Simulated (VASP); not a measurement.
# Si16HC16 (a cell with a defect) in VASP: further runs

The runs below take Si16HC16 (a cell with a defect) through single point, with PBE.

All numbers are computed with VASP 6.6.1; they aren't measurements. Logs are shortened: lines on timing, memory, paths and dates and some standing lists are left out, and cuts for length are marked.

## Step 1: The cell of the first run

The cell holds a defect, 33 atoms: a = 7.586 Å, b = 7.586 Å, c = 7.586 Å, α = 109.47°, β = 109.47°, γ = 109.47°.

## Step 2: Single point, PBE

INCAR

```
  PREC = Accurate
  ENCUT = 520
  EDIFF = 1E-6
  ISMEAR = -1
  SIGMA = 0.01
  LREAL = Auto
  LASPH = True
  NELM = 120
  ALGO = Normal
  ISIF = 2
  LWAVE = False
  LCHARG = False
  GGA = PE
  NBANDS = 86
  NELECT = 128.0
  GGA_COMPAT = False
```

KPOINTS

```
Automatic mesh
0
Gamma
  1 1 1
```

POSCAR

```
Si16HC16
1.0
   -4.3797050000      4.3797050000     -4.3797050000
    4.3797050000      4.3797050000      4.3797050000
    4.3797050000     -4.3797050000     -4.3797050000
Si C H
16 16 1
Direct
    0.0065125391      0.0021929559      0.7501218689
    0.0095679960      0.2541376645      0.5032754489
    0.0240333538      0.5132895937      0.2614845064
    0.0115172141      0.7509686155      0.0010564638
    0.2587199366      0.0041983421      0.4984957891
    0.2579797041      0.2539165309      0.2525965790
    0.2575504515      0.5055663566      0.0019858643
    0.2622460874      0.7549320103      0.7536338635
    0.5097964361      0.0025425228      0.2509412164
    0.4765414566      0.2555664137     -0.0064962138
    0.5085044541      0.5035366537      0.7482374954
    0.5132666470      0.7557118573      0.5027451621
    0.7665838224     -0.0073654504      0.0009380769
    0.7550291629      0.2525352735      0.7488819452
    0.7612359737      0.5051344782      0.5028213087
    0.7615051699      0.7536403708      0.2530941011
    0.0136236345     -0.0007266471      0.0001993285
    0.0067079860      0.2538391284      0.7550900118
    0.0115924474      0.5049155137      0.5037427178
    0.0104400867      0.7528156577      0.2505218959
    0.2573004346      0.0035946485      0.7473308134
    0.2583361208      0.2538649293      0.5017074209
    0.2658845744      0.5075380648      0.2539883394
    0.2618873874      0.7542069614      0.0024676320
    0.5089325651      0.0041416031      0.5018656508
    0.5083238483      0.2545314125      0.2495142938
    0.5077247212      0.5060054273     -0.0014953062
    0.5119658744      0.7551538289      0.7513016288
    0.7611826596      0.0034312813      0.2521011118
    0.7759553440      0.2531683070      0.0142105461
    0.7584164915      0.5023912569      0.7520285042
    0.7612573221      0.7533070150      0.5022240082
   -0.3049655171      0.2362033516      0.1110556533
```

Potentials or basis: VASP PAW PBE potentials, release 64 (Si, C, H).

Launch:

```sh
cat potpaw_PBE.64/Si/POTCAR potpaw_PBE.64/C/POTCAR potpaw_PBE.64/H/POTCAR > POTCAR
mpirun -np 1 vasp_gam > vasp.out
```

OUTCAR:

```text
PREC = Accurate
   ENCUT = 520
   EDIFF = 1E-6
   ISMEAR = -1
   LREAL = Auto
   LASPH = True
   NELM = 120
   ISIF = 2
   GGA = PE
   NELECT = 128.0

 ion  position               nearest neighbor table
   1  0.007  0.002  0.750-  32 1.88  17 1.89  18 1.90  21 1.91  10 2.91  13 3.04  12 3.06  16 3.08
                            15 3.08   2 3.09  14 3.11   4 3.11   6 3.11   8 3.12   7 3.12   5 3.12
   2  0.010  0.254  0.503-  22 1.89  19 1.90  29 1.90  18 1.92   7 3.09   1 3.09  11 3.09   6 3.09
                             5 3.09  15 3.09   9 3.10  14 3.10  16 3.10   8 3.10   3 3.10  13 3.11
   3  0.024  0.513  0.261-  23 1.87  20 1.88  19 1.89  30 1.91  12 3.03   5 3.04   8 3.05   7 3.06
                             6 3.06   4 3.09   2 3.10  16 3.12  15 3.12
   4  0.012  0.751  0.001-  17 1.88  24 1.89  20 1.89  31 1.90  13 3.01   7 3.04   5 3.08   8 3.09
                            15 3.09   9 3.09   3 3.09  14 3.09  16 3.11   1 3.11   6 3.12  11 3.12
   5  0.259  0.004  0.498-  22 1.89  25 1.89  20 1.89  21 1.89   3 3.04   6 3.07  14 3.07  10 3.08
                            16 3.08   4 3.08   9 3.09   2 3.09  11 3.09  12 3.12   1 3.12   8 3.12
   6  0.258  0.254  0.253-  22 1.89  23 1.90  17 1.90  26 1.91  10 2.96  13 3.05   3 3.06   5 3.07
                            11 3.07   2 3.09  12 3.11   7 3.11   1 3.11   4 3.12   9 3.12  15 3.12
   7  0.258  0.506  0.002-  24 1.87  23 1.89  18 1.90  27 1.91  10 2.91   4 3.04   3 3.06   9 3.08
                             8 3.08   2 3.09  12 3.10   6 3.11  14 3.11   1 3.12  16 3.12  11 3.13
   8  0.262  0.755  0.754-  24 1.89  19 1.90  28 1.90  21 1.92   3 3.05   9 3.08  11 3.08   7 3.08
                             4 3.09   2 3.10  15 3.10  12 3.11  10 3.11   1 3.12   5 3.12  13 3.13
   9  0.510  0.003  0.251-  24 1.88  25 1.90  29 1.90  26 1.92   7 3.08   8 3.08  14 3.08   4 3.09
                             5 3.09  12 3.09   2 3.10  16 3.10  15 3.11   6 3.12  13 3.14
  10  0.477  0.256  0.994-  33 1.68  27 1.82  21 1.83  26 1.88  30 2.23   7 2.91   1 2.91   6 2.96
                            11 3.06   5 3.08  16 3.10   8 3.11
  11  0.509  0.504  0.748-  22 1.89  31 1.89  28 1.89  27 1.89  13 3.03  10 3.06   6 3.07  14 3.08
                             8 3.08  12 3.08  15 3.09   2 3.09   5 3.09   4 3.12   7 3.13  16 3.13
  12  0.513  0.756  0.503-  23 1.88  32 1.89  28 1.89  25 1.90   3 3.03   1 3.06  14 3.08  11 3.08
                            16 3.08  13 3.09  15 3.09   9 3.09   7 3.10   6 3.11   8 3.11   5 3.12
  13  0.767  0.993  0.001-  17 1.86  28 1.88  29 1.89  30 1.92   4 3.01  11 3.03   1 3.04  16 3.04
                             6 3.05  12 3.09   2 3.11   8 3.13   9 3.14
  14  0.755  0.253  0.749-  25 1.88  31 1.88  18 1.89  30 1.96   5 3.07  12 3.08  11 3.08   9 3.08
                             4 3.09  15 3.09   2 3.10   1 3.11   7 3.11
  15  0.761  0.505  0.503-  32 1.88  19 1.90  31 1.90  26 1.91   1 3.08  11 3.09  16 3.09   4 3.09
                            12 3.09  14 3.09   2 3.09   8 3.10   9 3.11   6 3.12   3 3.12
  16  0.762  0.754  0.253-  32 1.89  20 1.90  29 1.90  27 1.91  13 3.04   1 3.08   5 3.08  12 3.08
                            15 3.09  10 3.10   2 3.10   9 3.10   4 3.11   3 3.12   7 3.12  11 3.13
  17  0.014  0.999  0.000-  13 1.86   4 1.88   1 1.89   6 1.90
  18  0.007  0.254  0.755-  14 1.89   7 1.90   1 1.90   2 1.92
  19  0.012  0.505  0.504-   3 1.89   2 1.90  15 1.90   8 1.90
  20  0.010  0.753  0.251-   3 1.88   4 1.89   5 1.89  16 1.90
  21  0.257  0.004  0.747-  10 1.83   5 1.89   1 1.91   8 1.92
  22  0.258  0.254  0.502-   5 1.89  11 1.89   6 1.89   2 1.89
  23  0.266  0.508  0.254-   3 1.87  12 1.88   7 1.89   6 1.90
  24  0.262  0.754  0.002-   7 1.87   9 1.88   4 1.89   8 1.89
  25  0.509  0.004  0.502-  14 1.88   5 1.89  12 1.90   9 1.90
  26  0.508  0.255  0.250-  10 1.88   6 1.91  15 1.91   9 1.92
  27  0.508  0.506  0.999-  10 1.82  11 1.89   7 1.91  16 1.91
  28  0.512  0.755  0.751-  13 1.88  12 1.89  11 1.89   8 1.90
  29  0.761  0.003  0.252-  13 1.89   2 1.90  16 1.90   9 1.90
  30  0.776  0.253  0.014-  33 1.12   3 1.91  13 1.92  14 1.96  10 2.23
  31  0.758  0.502  0.752-  14 1.88  11 1.89   4 1.90  15 1.90
  32  0.761  0.753  0.502-   1 1.88  15 1.88  12 1.89  16 1.89
  33  0.695  0.236  0.111-  30 1.12  10 1.68

  LATTYP: Found a body centered cubic cell.
 ALAT       =     8.7594100000

  Lattice vectors:

 A1 = (  -4.3797050000,   4.3797050000,  -4.3797050000)
 A2 = (   4.3797050000,   4.3797050000,   4.3797050000)
 A3 = (   4.3797050000,  -4.3797050000,  -4.3797050000)

Analysis of symmetry for initial positions (statically):
=====================================================================
 Subroutine PRICEL returns:
 Original cell was already a primitive cell.

 Routine SETGRP: Setting up the symmetry group for a
 body centered cubic supercell.

 Subroutine GETGRP returns: Found  1 space group operations
 (whereof  1 operations were pure point group operations)
 out of a pool of 48 trial point group operations.

The static configuration has the point symmetry C_1 .

[... 109 lines left out ...]
 generate k-points for:    1    1    1

 Generating k-lattice:

  Cartesian coordinates                     Fractional coordinates (reciprocal lattice)
     0.000000000  0.114162940 -0.114162940     1.000000000  0.000000000  0.000000000
     0.114162940  0.114162940  0.000000000     0.000000000  1.000000000  0.000000000
     0.114162940  0.000000000 -0.114162940     0.000000000  0.000000000  1.000000000

  Length of vectors
     0.161450778  0.161450778  0.161450778

  Shift w.r.t. Gamma in fractional coordinates (k-lattice)
     0.000000000  0.000000000  0.000000000

 Subroutine IBZKPT returns following result:
 ===========================================

 Found      1 irreducible k-points:

 Following reciprocal coordinates:
            Coordinates               Weight
  0.000000  0.000000  0.000000      1.000000
   k-points           NKPTS =      1   k-points in BZ     NKDIM =      1   number of bands    NBANDS=     86
   number of dos      NEDOS =    301   number of ions     NIONS =     33
   total plane-waves  NPLWV = 175616
   dimension x,y,z NGX =    56 NGY =   56 NGZ =   56
   dimension x,y,z NGXF=   112 NGYF=  112 NGZF=  112
   ions per type =              16  16   1
   NGX,Y,Z   is equivalent  to a cutoff of  12.27, 12.27, 12.27 a.u.
   NGXF,Y,Z  is equivalent  to a cutoff of  24.55, 24.55, 24.55 a.u.
 SYSTEM =  unknown system
   PREC   = accura    normal or accurate (medium, high low for compatibility)
   ISTART =      0    job   : 0-new  1-cont  2-samecut
   ICHARG =      2    charge: 1-file 2-atom 10-const
   ISPIN  =      1    spin polarized calculation?
   LNONCOLLINEAR =      F non collinear calculations
   LSORBIT =      F    spin-orbit coupling
   LASPH  =      T    aspherical Exc in radial PAW
   ENCUT  =  520.0 eV  38.22 Ry    6.18 a.u.  14.10 14.10 14.10*2*pi/ulx,y,z
   NELM   =    120;   NELMIN=  2; NELMDL= -5     # of ELM steps
   EDIFF  = 0.1E-05   stopping-criterion for ELM
   LREAL  =      T    real-space projection
   EDIFFG = 0.1E-04   stopping-criterion for IOM
   NSW    =      0    number of steps for IOM
   IBRION =     -1    ionic relax: 0-MD 1-quasi-New 2-CG
   NFREE  =      0    steps in history (QN), initial steepest desc. (CG)
   ISIF   =      2    stress and relaxation
   ISYM   =      2    0-nonsym 1-usesym 2-fastsym
   POTIM  = 0.5000    time-step for ionic-motion
   TEBEG  =    0.0;   TEEND  =   0.0 temperature during run
   PSTRESS=    0.0 pullay stress
   NELECT =     128.0000    total number of electrons
   NUPDOWN=      -1.0000    fix difference up-down
   EMIN   =  10.00;   EMAX   =-10.00  energy-range for DOS
   EFERMI =   0.00;   METHOD = LEGACY
   ISMEAR =    -1;   SIGMA  =   0.01  broadening in eV -4-tet -1-fermi 0-gaus
   EFERMI_NEDOS =   21; number of points for ismear=-14 and -15
   IALGO  =     38    algorithm
   IMIX   =      4    mixing-type and parameters
     AMIX     =   0.40;   BMIX     =  1.00
     AMIX_MAG =   1.60;   BMIX_MAG =  1.00
  volume/ion in A,a.u.               =      10.18        68.72
  Fermi-wavevector in a.u.,A,eV,Ry     =   1.186716  2.242567 19.161000  1.408294
  Thomas-Fermi vector in A             =   2.322882
   LORBIT       =      0    0 simple, 1 ext, 2 COOP (PROOUT), +10 PAW based schemes
   GGA     = PE    functional components
   LHFCALC =     F    Hartree Fock is set to
   AEXX    =    0.0000 exact exchange contribution
   IVDW    =     0    specifies the selected vdW correction
   LEPSILON=     F    determine dielectric tensor
   LRPA    =     F    only Hartree local field effects (RPA)
 non-spin polarized calculation
  energy-cutoff  :      520.00
  volume of cell :      336.04
 maximum number of plane-waves:      4475
   NGX = 29   NGY = 29   NGZ = 29

 number of electron     127.9999999 magnetization

 Free energy of the ion-electron system (eV)
  ---------------------------------------------------
  ext. energy  EPLUGINS =         0.00000000
  ---------------------------------------------------
  free energy    TOTEN  =      -247.56723888 eV

  energy without entropy =     -247.56723888  energy(sigma->0) =     -247.56723888

 E-fermi :   8.3238     XC(G=0): -11.2573

 val. band max:        8.0787946678   @ k =   0.0000   0.0000   0.0000
 cond. band min:       9.1403846513   @ k =   0.0000   0.0000   0.0000
 fundamental gap:      1.0615899835
 Fermi energy:         8.3238301778

 k-point     1 :       0.0000    0.0000    0.0000
  band No.  band energies     occupation
      1      -7.4414      2.00000
      2      -5.5739      2.00000
      3      -4.5662      2.00000
      4      -4.3471      2.00000
      5      -4.3006      2.00000
      6      -4.2840      2.00000
[... 68 lines left out ...]
     75      13.4546      0.00000
     76      13.4737      0.00000
 [bands above 76 left out]

------------------------ aborting loop because EDIFF is reached ----------------------------------------

  FORCE on cell =-STRESS in cart. coord.  units (eV):
  Direction    XX          YY          ZZ          XY          YZ          ZX
  --------------------------------------------------------------------------------------
  -------------------------------------------------------------------------------------
  Total       -4.5462958     -5.3913601     -2.6873859      1.0993953     -2.2578444      2.6969230
  in kB      -21.6757284    -25.7048074    -12.8128589      5.2416725    -10.7649007     12.8583300
  external PRESSURE =     -20.0644649 kB  Pullay stress =       0.0000000 kB

 VOLUME and BASIS-vectors are now :
 -----------------------------------------------------------------------------
  energy-cutoff  :      520.00
  volume of cell :      336.04
      direct lattice vectors                 reciprocal lattice vectors
    -4.379705000  4.379705000 -4.379705000     0.000000000  0.114162940 -0.114162940
     4.379705000  4.379705000  4.379705000     0.114162940  0.114162940  0.000000000
     4.379705000 -4.379705000 -4.379705000     0.114162940  0.000000000 -0.114162940

 POSITION                                       TOTAL-FORCE (eV/Angst)
 -----------------------------------------------------------------------------------
      3.26639     -3.24718     -3.30423        -0.017233     -0.012237      0.010099
      3.27534     -1.04925     -1.13305        -0.016619      0.009294      0.006971
      3.28802      1.20809      0.99757        -0.020320     -0.042698      0.012426
      3.24321      3.33484      3.23395        -0.006109      0.005946      0.008778
      1.06853     -1.03176     -3.29799         0.013697      0.004798      0.002570
      1.08850      1.13566     -1.12409         0.012161     -0.016952     -0.002022
[... 25 lines left out ...]
      2.16477      4.43375     -2.23441         0.012687     -0.007700      0.022441
     -1.52315      3.59216     -2.49594        -0.078869      0.124046     -0.311917
 -----------------------------------------------------------------------------------
    total drift:                               -0.012833     -0.017796      0.001734

  FREE ENERGIE OF THE ION-ELECTRON SYSTEM (eV)
  ---------------------------------------------------
  free  energy   TOTEN  =      -247.5672388803 eV

  energy  without entropy=     -247.5672388803  energy(sigma->0) =     -247.56723888
```

Wall time 2 min (1 thread of Intel Xeon 8481C, shared host); peak memory 0.38 GiB.

Results:

```yaml
Free_energy: -247.5672 eV
Largest_force: 0.345 eV/Å
```

Forces in eV/Å, atoms in the order of the input:
```
Si  -0.017 -0.012  0.010
Si  -0.017  0.009  0.007
Si  -0.020 -0.043  0.012
Si  -0.006  0.006  0.009
Si   0.014  0.005  0.003
Si   0.012 -0.017 -0.002
Si   0.008  0.013  0.010
Si   0.016 -0.013  0.006
Si  -0.008 -0.018  0.016
Si  -0.023  0.008 -0.012
Si  -0.006 -0.018  0.008
Si  -0.004  0.007  0.007
Si   0.052  0.019  0.026
Si   0.032 -0.026 -0.011
Si   0.015  0.003  0.019
Si   0.012 -0.020  0.007
C    0.020  0.009  0.020
C    0.007 -0.011  0.018
C    0.001 -0.008  0.010
C   -0.002  0.001  0.013
C    0.010 -0.010  0.007
C    0.002 -0.006  0.007
C    0.000 -0.020  0.032
C    0.005 -0.008  0.025
C   -0.005 -0.002  0.006
C    0.003 -0.005  0.003
C    0.005 -0.002  0.000
C   -0.005  0.001  0.011
C    0.010  0.003  0.005
C   -0.054  0.028  0.008
C    0.007  0.010  0.008
C    0.013 -0.008  0.022
H   -0.079  0.124 -0.312
```

Levels at points of the mesh, in eV from the Fermi level:
```csv
k point,band 60,band 61,band 62,band 63,band 64,band 65,band 66,band 67,band 68,band 69
"(0.00, 0.00, 0.00)",-1.36,-1.34,-0.37,-0.30,-0.25,0.82,1.13,1.16,3.37,3.77
```

Caveat: the k points lie up to 1.01 Å⁻¹ apart, too coarse for converged energies, forces and pressures; the cell carries a net charge on a neutralising background, which shifts energy and pressure; the cell is charged against a uniform background, so pressure and absolute levels hang on convention.

## Step 3: Single point, PBE, collinear spin

INCAR

```
PREC = Accurate
ENCUT = 520
EDIFF = 1E-6
ISMEAR = -1
SIGMA = 0.01
LREAL = Auto
LASPH = T
NELM = 200
ALGO = Normal
ISIF = 2
LWAVE = F
LCHARG = F
ISPIN = 2
MAGMOM = 0 0 0 0 0 0 0.01 0 0 0 0 0.01 0 0 0 0 0.01 0.02 0.01 0.02 0.01 0.01 0.08 0.02 0.02 0.02 0.02 0.02 0 0.01 0.01 0.02 0.09
LORBIT = 11
NUPDOWN = 1.0
GGA = PE
NBANDS = 90
GGA_COMPAT = F
```

KPOINTS is that of step 2.

POSCAR

```
Si16HC16
1.0
   -4.3797050000      4.3797050000     -4.3797050000
    4.3797050000      4.3797050000      4.3797050000
    4.3797050000     -4.3797050000     -4.3797050000
Si C H
16 16 1
Direct
   -0.0065400524     -0.0004818818      0.7486650357
   -0.0010628570      0.2521233736      0.4998658585
   -0.0230312316      0.5045702850      0.2589108171
   -0.0003838158      0.7514794946      0.0018888258
    0.2483703811      0.0031782963      0.4998167685
    0.2463244671      0.2398586206      0.2485364882
    0.2570304393      0.5046901561     -0.0206524184
    0.2482096397      0.7515156843      0.7506446210
    0.4974465175      0.0031035195      0.2506870897
    0.4976072589      0.2521748611      0.0012949502
    0.4967764952      0.5014693912      0.7468995058
    0.4988875963      0.7584319035      0.5012640121
    0.7463293761     -0.0005346250     -0.0041441147
    0.7475375625      0.2502987073      0.7498097475
    0.7447529000      0.5014524951      0.4989767576
    0.7483803133      0.7514300621      0.2505351388
   -0.0043955015     -0.0020220540     -0.0020197707
   -0.0008467465      0.2513983248      0.7494118896
   -0.0036257008      0.5029555644      0.5059894445
   -0.0003769660      0.7537358110      0.2532895480
    0.2452320419      0.0009756365      0.7490876669
    0.2482507383      0.2515014139      0.5002017259
    0.2401811309      0.4903362213      0.2415522278
    0.2509228361      0.7537231389      0.0017704389
    0.4972083736      0.0028190255      0.4995970048
    0.4980191588      0.2514927375      0.2506607180
    0.5039923922      0.5029759995     -0.0015691696
    0.4944384382      0.7493043481      0.7444278781
    0.7467373944      0.0008556512      0.2475883650
    0.7471164154      0.2512775404      0.0014213286
    0.7477612077      0.5008954941      0.7499164898
    0.7420464392      0.7492208950      0.4967798059
    0.0871146573      0.4102637050      0.0887684216
```

Potentials or basis: VASP PAW PBE potentials, release 64 (Si, C, H).

Launch:

```sh
cat potpaw_PBE.64/Si/POTCAR potpaw_PBE.64/C/POTCAR potpaw_PBE.64/H/POTCAR > POTCAR
mpirun -np 1 vasp_gam > vasp.out
```

Wall time 3.6 min (1 thread of Intel Xeon (Emerald Rapids), shared host); peak memory 0.54 GiB.

It converged, with:

| Property | Result |
| --- | --- |
| Free energy | -238.5939 eV |
| Pressure | 2.7 GPa |
| Largest force | 0.095 eV/Å |
| Net moment | 1.00 μB per cell |
| Valence electrons inside the program's atomic spheres | Si 1.66, 1.67, 1.68, 1.64 (each value once); C 2.55, 2.54, 2.57, 2.53, 2.56 (each value once); H 0.69 |

Forces in eV/Å, atoms in the order of the input:
```
Si   0.006  0.005  0.011
Si   0.000  0.002 -0.002
Si   0.017 -0.012  0.014
Si  -0.004  0.000  0.005
Si  -0.001  0.000  0.010
Si  -0.006 -0.002 -0.009
Si  -0.015  0.018  0.024
Si  -0.002 -0.002  0.002
Si  -0.003 -0.002  0.010
Si  -0.003  0.000  0.003
Si   0.001  0.003  0.010
Si  -0.004  0.012 -0.006
Si   0.005  0.006  0.010
Si  -0.001  0.001  0.000
Si   0.004 -0.002  0.010
Si  -0.003  0.004  0.001
C    0.004  0.011  0.000
C    0.003 -0.001  0.005
C    0.007 -0.006  0.008
C   -0.010  0.004  0.016
C   -0.009  0.008  0.003
C   -0.002  0.008  0.001
C    0.055  0.017 -0.076
C   -0.001 -0.009  0.003
C   -0.005  0.004  0.005
C   -0.006  0.005  0.000
C    0.006 -0.014  0.003
C   -0.004 -0.007  0.001
C    0.000 -0.002  0.001
C   -0.009  0.004  0.005
C   -0.003  0.003 -0.003
C   -0.003  0.008  0.002
H   -0.016 -0.063 -0.067
```

Stress tensor (GPa, compression positive):
```
 3.17 -1.20  0.58
-1.20  3.17  0.57
 0.58  0.57  1.66
```

Caveat: the k points lie up to 1.01 Å⁻¹ apart, too coarse for converged energies, forces and pressures; the total moment is fixed, so each spin has its own Fermi level and the state may be an excited one.
